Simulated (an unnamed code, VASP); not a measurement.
# Na: VASP beside the unnamed code

```
Na
1.0
     3.71964    0.00000    0.00000
    -1.85982    3.22131    0.00000
     0.00000    0.00000    6.06172
Na
2
Direct
  0.33333 0.66667 0.25000
  0.66667 0.33333 0.75000
```

Alike in both runs: functional PBEsol; k mesh 15 × 15 × 8; occupations gaussian, width 0.1 eV; no spin polarisation.

The unnamed code relaxed the structure, and its values are those at the end. VASP's run is a single point on that final structure, the one shown.

|  | VASP | unnamed code |
| --- | --- | --- |
| version | VASP 6.6.1 | unnamed code |
| potentials or method | VASP PAW PBE potentials, release 64 (Na_pv) | scalar-relativistic, plane waves, PAW |
| plane-wave cutoff (eV) | 520 | 420 |
| valence electrons in the cell | 14 | 18 |

```csv
,VASP,unnamed code,unnamed code less VASP
gap on the k mesh at the Fermi level (eV),none,none,-
pressure (GPa),0.0,0.0,0.00
```

VASP's potentials were made for PBE, not for PBEsol. A gap of «none» marks a metal or a gap that the smearing closes. VASP's potentials hold 14 valence electrons a cell and the unnamed code's 18, so a difference there can come from the potentials and not from the codes.

Time and hardware:

- unnamed code: 48 s of wall time on 1 thread of an Arm Neoverse N1, started by `dft run input.yaml --threads 1 --pin off --max-ram 2560MiB --backend cpu --events-out ev --progress --plain --runs-dir out`.

Each time is that of a single run on a shared host, so it is rough. The unnamed code's time covers its whole relaxation, of 4 steps. The unnamed code was a development build.
